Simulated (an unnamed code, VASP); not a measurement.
# One calculation of B2Ru3, two programs

```xyz
5
Lattice="2.4650 1.4232 3.3594 -2.4650 1.4232 3.3594 0.0000 -2.8463 3.3594" Properties=species:S:1:pos:R:3 pbc="T T T"
B     0.0000    0.0000    0.0000
B     0.0000    0.0000    5.0391
Ru    0.0000   -1.4232    1.6797
Ru    1.2325    0.7116    1.6797
Ru   -1.2325    0.7116    1.6797
```

Alike in both runs: functional PBE; k mesh 5 × 5 × 5; occupations gaussian, width 0.2 eV; no spin polarisation.

The unnamed code relaxed the structure, and its values are those at the end. VASP's run is a single point on that final structure, the one shown.

```csv
,VASP,unnamed code
version,VASP 6.6.1,unnamed code
potentials or method,"VASP PAW PBE potentials, release 64 (B, Ru_pv)","scalar-relativistic, plane waves, PAW"
plane-wave cutoff (eV),500,420
valence electrons in the cell,48,54
```

VASP gave:

| Property | Result |
| --- | --- |
| gap on the k mesh at the Fermi level (eV) | none |
| pressure (GPa) | 0.1 |

Q: Which values does the unnamed code return?

A: gap on the k mesh at the Fermi level (eV): none; pressure (GPa): 0.0.

A gap of «none» marks a metal or a gap that the smearing closes. VASP's potentials hold 48 valence electrons a cell and the unnamed code's 54, so a difference there can come from the potentials and not from the codes.

How long it took:

|  | unnamed code | VASP |
| --- | --- | --- |
| wall time | 24 s | not given |
| run on | 1 thread | 1 core |
| processor | Intel Xeon Platinum 8259CL (Skylake/Cascade Lake) | Intel Xeon 8259CL |
| launch command | `dft run input.yaml --threads 1 --pin off --max-ram 2560MiB --backend cpu --events-out ev --progress --plain --runs-dir out` | `mpirun -np 1 vasp_std > vasp.out` |

Each run was timed once on a shared host, so it is rough. The unnamed code's time covers its whole relaxation, of 10 steps. The unnamed code was a development build. These times show the scale of the cost.
